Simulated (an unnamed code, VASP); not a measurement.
# LiZn3F2: VASP beside the unnamed code

```xyz
6
Lattice="3.0492 1.7605 2.4897 -3.0492 1.7605 2.4897 0.0000 -3.5209 2.4897" Properties=species:S:1:pos:R:3 pbc="T T T"
Li    0.0000    0.0000    0.0000
Zn    0.0000    1.7605    2.4897
Zn    1.5246   -0.8802    2.4897
Zn   -1.5246   -0.8802    2.4897
F     0.0000    0.0000    5.6018
F     0.0000    0.0000    1.8673
```

Alike in both runs: task relaxation of cell and atoms; functional PBE; k mesh 4 × 4 × 4; occupations gaussian, width 0.1 eV; no spin polarisation.

|  | VASP | unnamed code |
| --- | --- | --- |
| version | VASP 6.6.1 | unnamed code |
| potentials or method | VASP PAW PBE potentials, release 64 (Li_sv, Zn, F), cutoff 600 eV | scalar-relativistic, plane waves, PAW |
| valence electrons in the cell | 53 | 53 |

|  | VASP | unnamed code | unnamed code less VASP |
| --- | --- | --- | --- |
| gap on the k mesh at the Fermi level, each at its own relaxed structure (eV) | none | none | - |
| relaxed volume (Å³/atom) | 18.26 | 18.66 | +0.394 |
| relaxed length of the cell vector where the two differ most in proportion (Å) | 4.853 | 4.966 | +0.1135 |

A gap of «none» marks a metal or a gap that the smearing closes.

The k mesh is coarse, so the values compare programs but aren't converged. Noted on VASP's run: the cutoff is under 1.25 times that of the potentials, so the pressure is a little rough; the volume moved by over 15 %.

Time and hardware:

- unnamed code: 49 s of wall time on 1 thread of an Arm Neoverse V2, started by `dft run input.yaml --threads 1 --pin off --max-ram 2048MiB --backend cpu --events-out ev --progress --plain --runs-dir out`.

Each time is that of a single run on a host shared with other jobs, which can slow it. The unnamed code's time covers its whole relaxation, of 18 steps. The unnamed code was a development build. These times show the scale of the cost.
